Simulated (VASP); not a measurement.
Runs of VASP 6.6.1 on Na. The structure is that of space group Fm-3m (No. 225), or close to it. The cells are those of the table. This isn't the form of Na at room conditions, which is bcc.

| task | cell | gap on the mesh (eV) | pressure (GPa) |
| --- | --- | --- | --- |
| relaxation of cell and atoms | relaxed to 120 GPa from a = 2.398 Å, angles 60.0°, 1 atom | none | 120.0 |
| relaxation of cell and atoms | relaxed to 200 GPa from a = 2.255 Å, angles 60.0°, 1 atom | none | 200.0 |
| relaxation of cell and atoms | relaxed to 120 GPa from a = 2.255 Å, angles 60.0°, 1 atom | none | 120.0 |
| single point | a = 2.145 Å, angles 60.0°, 1 atom | none | (a) |
| single point | a = 2.068 Å, angles 60.0°, 1 atom | none | 402.4 |
| relaxation of cell and atoms | relaxed to 1e-06 GPa from a = 3.613 Å, angles 60.0°, 1 atom | none | 0.0 |

Alike in all rows: level LDA; potentials or basis VASP PAW LDA potentials, release 64 (Na_pv); no spin polarisation; k mesh 22 × 22 × 22; cutoff (eV) 500; smearing gaussian 0.1 eV.

Task: Fill in the values left out.

Result: (a) 301.8.

Caveats: the cell is relaxed towards a set pressure, so the run minimises the enthalpy, not the energy (at least some runs); the cell stands under pressure (at least some runs); atoms lie so close that the PAW spheres overlap strongly, which falsifies energies and pressures (at least some runs).

A gap of «none» marks levels without a gap at the run's occupations.

Wall times: LDA single point (2 runs), 8 to 17 s each; LDA cell relaxation (4 runs), 19 to 80 s each. They ran on one MPI rank of Intel Xeon (Emerald Rapids) or Intel Xeon 8481C. Launch command: `mpirun -np 1 vasp_std > vasp.out`. Each time covers all that its run computed. The hosts were shared with other jobs.
